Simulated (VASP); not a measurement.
# Ga2AsP (R3m) in VASP: G0W0 quasiparticle levels with LDA

Aim: the G0W0 quasiparticle levels of Ga2AsP with LDA.

Program: VASP 6.6.1. These are calculated values, not measurements. Logs are shortened: lines on timing, memory, paths and dates and some standing lists are left out, and cuts for length are marked.

### Step 1. The cell of the first run

It takes space group R3m (No. 160, trigonal). The conventional cell has a = 3.930 Å, b = 3.930 Å, c = 19.260 Å, α = 90.00°, β = 90.00°, γ = 120.00°. P (site symmetry 3m) has 4 Ga at 2.36 to 2.39 Å within 3.1 Å. As (site symmetry 3m) has 4 Ga at 2.42 to 2.45 Å within 3.2 Å. Within 3.2 Å of Ga (site symmetry 3m) lie 3 P at 2.39 Å and 1 As at 2.45 Å. Ga (site symmetry 3m) has 1 P at 2.36 Å and 3 As at 2.42 Å within 3.1 Å.

### Step 2. G0W0 quasiparticle levels, LDA

File POSCAR:

```
Ga2AsP
1.0
    1.9649260697      1.1344505953      6.4199613466
   -1.9649260697      1.1344505953      6.4199613466
    0.0000000000     -2.2689011906      6.4199613466
P As Ga
1 1 2
Direct
   -0.0000505146     -0.0000505146     -0.0000505146
    0.5001237223      0.5001237223      0.5001237223
    0.6273892172      0.6273892172      0.6273892172
    0.1225375751      0.1225375751      0.1225375751
```

File INCAR.step1:

```
ALGO = Normal
EDIFF = 1E-8
ENCUT = 500
ISMEAR = 0
LASPH = T
LCHARG = F
LREAL = F
LWAVE = T
NELM = 60
PREC = Accurate
SIGMA = 0.01
```

File INCAR.step2:

```
ALGO = Exact
EDIFF = 1E-8
ENCUT = 500
ISMEAR = 0
ISTART = 1
LASPH = T
LCHARG = F
LOPTICS = T
LREAL = F
LWAVE = T
NBANDS = 132
NELM = 1
PREC = Accurate
SIGMA = 0.01
```

File INCAR.step3:

```
ALGO = EVGW0
EDIFF = 1E-8
ENCUT = 500
ENCUTGW = 60
ISMEAR = 0
ISTART = 1
LASPH = T
LCHARG = F
LREAL = F
LWAVE = F
NBANDS = 132
NBANDSGW = 26
NELMGW = 1
NOMEGA = 48
PREC = Accurate
PRECFOCK = Fast
SIGMA = 0.01
```

File KPOINTS:

```
k-points
0
Gamma
  4 4 4
```

Potentials or basis: VASP PAW LDA potentials, release 64 (P_GW, As_GW, Ga_d_GW).

Started as:

```bash
$ cat potpaw_LDA.64/P_GW/POTCAR potpaw_LDA.64/As_GW/POTCAR potpaw_LDA.64/Ga_d_GW/POTCAR > POTCAR
$ cp INCAR.step1 INCAR
$ mpirun -np 1 vasp_std > vasp.out
$ cp INCAR.step2 INCAR
$ mpirun -np 1 vasp_std > vasp.out
$ cp INCAR.step3 INCAR
$ mpirun -np 1 vasp_std > vasp.out
```

OUTCAR:

```text
EDIFF = 1E-8
   ENCUT = 500
   ENCUTGW = 60
   ISMEAR = 0
   ISTART = 1
   LASPH = T
   LREAL = F
   NELMGW = 1
   PREC = Accurate
   PRECFOCK = Fast

 ion  position               nearest neighbor table
   1  1.000  1.000  1.000-   4 2.36   3 2.39   3 2.39   3 2.39
   2  0.500  0.500  0.500-   4 2.42   4 2.42   4 2.42   3 2.45
   3  0.627  0.627  0.627-   1 2.39   1 2.39   1 2.39   2 2.45
   4  0.123  0.123  0.123-   1 2.36   2 2.42   2 2.42   2 2.42

  LATTYP: Found a trigonal (rhomboedric) cell.
 ALAT       =     6.8090980537
 COS(alpha) =     0.8334505325

  Lattice vectors:

 A1 = (   1.9649260697,   1.1344505953,   6.4199613466)
 A2 = (  -1.9649260697,   1.1344505953,   6.4199613466)
 A3 = (   0.0000000000,  -2.2689011906,   6.4199613466)

Analysis of symmetry for initial positions (statically):
=====================================================================
 Subroutine PRICEL returns:
 Original cell was already a primitive cell.

 Routine SETGRP: Setting up the symmetry group for a
 trigonal (rhombohedral) supercell.

 Subroutine GETGRP returns: Found  6 space group operations
 (whereof  6 operations were pure point group operations)
 out of a pool of 12 trial point group operations.

The static configuration has the point symmetry C_3v.

Analysis of symmetry for dynamics (positions and initial velocities):
=====================================================================
 Subroutine PRICEL returns:
 Original cell was already a primitive cell.

 Routine SETGRP: Setting up the symmetry group for a
 trigonal (rhombohedral) supercell.

 Subroutine GETGRP returns: Found  6 space group operations
 (whereof  6 operations were pure point group operations)
 out of a pool of 12 trial point group operations.

The dynamic configuration has the point symmetry C_3v.

 Subroutine INISYM returns: Found  6 space group operations
 (whereof  6 operations are pure point group operations),
 and found     1 'primitive' translations

----------------------------------------------------------------------------------------

                                     Primitive cell

  volume of cell :      85.8649

  direct lattice vectors                    reciprocal lattice vectors
     1.964926070  1.134450595  6.419961347     0.254462500  0.146913993  0.051921393
    -1.964926070  1.134450595  6.419961347    -0.254462500  0.146913993  0.051921393
     0.000000000 -2.268901191  6.419961347     0.000000000 -0.293827986  0.051921393

  length of vectors
     6.809098054  6.809098054  6.809098054     0.298380154  0.298380154  0.298380154

  position of ions in fractional coordinates (direct lattice)
     0.999949485  0.999949485  0.999949485
     0.500123722  0.500123722  0.500123722
     0.627389217  0.627389217  0.627389217
     0.122537575  0.122537575  0.122537575

  ion indices of the primitive-cell ions
   primitive index   ion index
                 1           1
                 2           2
                 3           3
                 4           4

----------------------------------------------------------------------------------------

 KPOINTS: k-points

Automatic generation of k-mesh.
 Grid dimensions read from file:
 generate k-points for:    4    4    4

 Generating k-lattice:

  Cartesian coordinates                     Fractional coordinates (reciprocal lattice)
     0.063615625  0.036728498  0.012980348     0.250000000  0.000000000  0.000000000
    -0.063615625  0.036728498  0.012980348     0.000000000  0.250000000  0.000000000
     0.000000000 -0.073456996  0.012980348     0.000000000  0.000000000  0.250000000

  Length of vectors
     0.074595038  0.074595038  0.074595038

  Shift w.r.t. Gamma in fractional coordinates (k-lattice)
     0.000000000  0.000000000  0.000000000

 Subroutine IBZKPT returns following result:
 ===========================================

 Found     13 irreducible k-points:

 Following reciprocal coordinates:
            Coordinates               Weight
  0.000000  0.000000  0.000000      1.000000
  0.250000  0.000000  0.000000      6.000000
  0.500000  0.000000  0.000000      3.000000
  0.250000  0.250000  0.000000      6.000000
  0.500000  0.250000  0.000000     12.000000
 -0.250000  0.250000  0.000000      6.000000
  0.500000  0.500000  0.000000      3.000000
  0.250000  0.250000  0.250000      2.000000
  0.500000  0.250000  0.250000      6.000000
 -0.250000  0.250000  0.250000      6.000000
  0.500000  0.500000  0.250000      6.000000
 -0.250000  0.500000  0.250000      6.000000
  0.500000  0.500000  0.500000      1.000000
   k-points           NKPTS =     13   k-points in BZ     NKDIM =     64   number of bands    NBANDS=    132
   number of dos      NEDOS =    301   number of ions     NIONS =      4
   total plane-waves  NPLWV = 125000
   dimension x,y,z NGX =    50 NGY =   50 NGZ =   50
   dimension x,y,z NGXF=   100 NGYF=  100 NGZF=  100
   ions per type =               1   1   2
   NGX,Y,Z   is equivalent  to a cutoff of  12.21, 12.21, 12.21 a.u.
   NGXF,Y,Z  is equivalent  to a cutoff of  24.42, 24.42, 24.42 a.u.
 SYSTEM =  unknown system
   PREC   = accura    normal or accurate (medium, high low for compatibility)
   ISTART =      1    job   : 0-new  1-cont  2-samecut
   ICHARG =      0    charge: 1-file 2-atom 10-const
   ISPIN  =      1    spin polarized calculation?
   LNONCOLLINEAR =      F non collinear calculations
   LSORBIT =      F    spin-orbit coupling
   LASPH  =      T    aspherical Exc in radial PAW
   ENCUT  =  500.0 eV  36.75 Ry    6.06 a.u.  12.41 12.41 12.41*2*pi/ulx,y,z
   NELM   =     60;   NELMIN=  2; NELMDL=  0     # of ELM steps
   EDIFF  = 0.1E-07   stopping-criterion for ELM
   LREAL  =      F    real-space projection
   EDIFFG = 0.1E-06   stopping-criterion for IOM
   NSW    =      0    number of steps for IOM
   IBRION =     -1    ionic relax: 0-MD 1-quasi-New 2-CG
   NFREE  =      0    steps in history (QN), initial steepest desc. (CG)
   ISIF   =      0    stress and relaxation
   ISYM   =      3    0-nonsym 1-usesym 2-fastsym
   POTIM  = 0.5000    time-step for ionic-motion
   TEBEG  =    0.0;   TEEND  =   0.0 temperature during run
   PSTRESS=    0.0 pullay stress
   NELECT =      36.0000    total number of electrons
   NUPDOWN=      -1.0000    fix difference up-down
   EMIN   =  10.00;   EMAX   =-10.00  energy-range for DOS
   EFERMI =   0.00;   METHOD = LEGACY
   ISMEAR =     0;   SIGMA  =   0.01  broadening in eV -4-tet -1-fermi 0-gaus
   EFERMI_NEDOS =   21; number of points for ismear=-14 and -15
   IALGO  =     38    algorithm
   IMIX   =      4    mixing-type and parameters
     AMIX     =   0.40;   BMIX     =  1.00
     AMIX_MAG =   1.60;   BMIX_MAG =  1.00
  volume/ion in A,a.u.               =      21.47       144.86
  Fermi-wavevector in a.u.,A,eV,Ry     =   1.225285  2.315453 20.426750  1.501324
  Thomas-Fermi vector in A             =   2.360329
   LORBIT       =      0    0 simple, 1 ext, 2 COOP (PROOUT), +10 PAW based schemes
   GGA     = CA    functional components
   LHFCALC =     T    Hartree Fock is set to
   PRECFOCK=fast      Normal, Fast or Accurate (Low or Medium for compatibility)
   ENCUT4O =  -1.0   cutoff for four orbital integrals eV
   NKREDX  =     1    reduce k-point grid by
   NKREDY  =     1    reduce k-point grid by
   NKREDZ  =     1    reduce k-point grid by
   AEXX    =    1.0000 exact exchange contribution
   HFSCREEN=    0.0000 screening length (either q_TF or 0.3 A-1)
   HFSCREENC=   0.0000 screening length for correlation (either q_TF or 0.3 A-1)
   ENCUTFOCK=  -1.0 apply spherical cutoff to Coloumb kernel
   IVDW    =     0    specifies the selected vdW correction
   LEPSILON=     F    determine dielectric tensor
   LRPA    =     F    only Hartree local field effects (RPA)
   LRPAFORCE           =     F    calculate RPA forces
   ENCUTGW             =  60.0    cutoff for response function in eV
   ENCUTGWSOFT         =  48.0    soft cutoff for Coulomb kernel in GW response function in eV
   ENCUTLF             =  -1.0    cutoff for local field effects
   NELMGW              =     1    number of iterations in solving QP/BSE equation
   NELMHF              =     1    number of iterations in the inner HF iteration
   NKREDLFX            =     1    NKREDLFY  =   1   NKREDLFZ  =   1
 non-spin polarized calculation
 Gauss-broadening in eV      SIGMA  =   0.01
  energy-cutoff  :      500.00
  volume of cell :       85.86
 maximum number of plane-waves:      2191
 NGX is ok and might be reduce to    50
  NGX = 28; NGY = 28; NGZ = 28
   NGX = 25   NGY = 25   NGZ = 25
 maximum number of plane-waves:       101
 NGX is ok and might be reduce to    18

 QP shifts <psi_nk| G(iteration)W_0 |psi_nk>: iteration 1
 for sc-GW calculations column KS-energies equals QP-energies in previous step
 and V_xc(KS)=  KS-energies - (<T + V_ion + V_H > + <T+V_H+V_ion>^1  + <V_x>^1)

 k-point   1 :       0.0000    0.0000    0.0000
  band No.  KS-energies  QP-energies   sigma(KS)   V_xc(KS)     V^pw_x(r,r')   Z            occupation Imag(sigma)

      1     -11.0437     -14.1083     -26.1587     -21.6170     -34.6513       0.6748       2.0000       0.2743
      2     -10.9814     -14.1494     -26.5481     -21.8708     -35.0400       0.6773       2.0000       0.2550
      3     -10.9814     -14.1494     -26.5481     -21.8708     -35.0400       0.6773       2.0000       0.2550
      4     -10.9138     -14.1065     -26.6558     -21.9477     -35.1110       0.6781       2.0000       0.2219
      5     -10.9138     -14.1065     -26.6558     -21.9477     -35.1110       0.6781       2.0000       0.2219
      6     -10.8906     -14.0008     -26.3401     -21.7549     -34.8428       0.6783       2.0000       0.2612
[... 18 lines left out ...]
     25       8.5487       9.0389      -9.6024     -10.2471      -5.2678       0.7604       0.0000      -0.1159
     26      11.6410      11.9934      -8.1107      -8.5771      -2.8583       0.7556       0.0000      -0.2662

 k-point   2 :       0.2500    0.0000    0.0000
  band No.  KS-energies  QP-energies   sigma(KS)   V_xc(KS)     V^pw_x(r,r')   Z            occupation Imag(sigma)

      1     -11.0461     -14.1061     -26.1447     -21.6107     -34.6497       0.6749       2.0000       0.2790
      2     -10.9986     -14.1249     -26.3671     -21.7547     -34.8574       0.6778       2.0000       0.2625
      3     -10.9669     -14.1480     -26.5914     -21.9045     -35.0839       0.6787       2.0000       0.2528
      4     -10.9208     -14.1127     -26.6257     -21.9247     -35.0801       0.6790       2.0000       0.2234
      5     -10.9085     -14.1163     -26.6721     -21.9599     -35.1290       0.6807       2.0000       0.2210
      6     -10.8945     -14.0047     -26.3414     -21.7519     -34.8433       0.6777       2.0000       0.2614
[... 318 lines left out ...]
     25      10.7960      11.3706      -9.9527     -10.7236      -5.0293       0.7454       0.0000      -0.2104
     26      10.9686      11.5200      -9.9233     -10.6628      -4.9529       0.7456       0.0000      -0.2231

 k-point  13 :       0.5000    0.5000    0.5000
  band No.  KS-energies  QP-energies   sigma(KS)   V_xc(KS)     V^pw_x(r,r')   Z            occupation Imag(sigma)

      1     -11.0362     -14.1250     -26.2375     -21.6696     -34.7293       0.6762       2.0000       0.2698
      2     -10.9801     -14.1551     -26.5546     -21.8761     -35.0466       0.6786       2.0000       0.2547
      3     -10.9801     -14.1551     -26.5546     -21.8761     -35.0466       0.6786       2.0000       0.2547
      4     -10.9118     -14.1128     -26.6699     -21.9591     -35.1249       0.6795       2.0000       0.2209
      5     -10.9118     -14.1128     -26.6699     -21.9591     -35.1249       0.6795       2.0000       0.2209
      6     -10.9027     -13.9543     -26.1583     -21.6358     -34.6609       0.6747       2.0000       0.2711
[... 18 lines left out ...]
     25       9.6201      10.3031     -10.1937     -11.1104      -5.5722       0.7451       0.0000      -0.1686
     26      10.1566      10.8866     -10.0624     -11.0391      -5.3720       0.7475       0.0000      -0.1880
```

It took 1.6 h on 1 thread of AMD EPYC 7R13, shared host; peak memory 1.5 GiB.

What came out:

```
Quasiparticle gap                                   : 1.73 eV
Least direct quasiparticle gap                      : 1.75 eV
Band gap of the starting levels on the mesh         : 0.81 eV
Least direct gap of the starting levels on the mesh : 0.81 eV
```

Caveat: the k points lie up to 0.47 Å⁻¹ apart; bands, screening cutoff and mesh are small and nothing is extrapolated, so the quasiparticle values aren't converged.
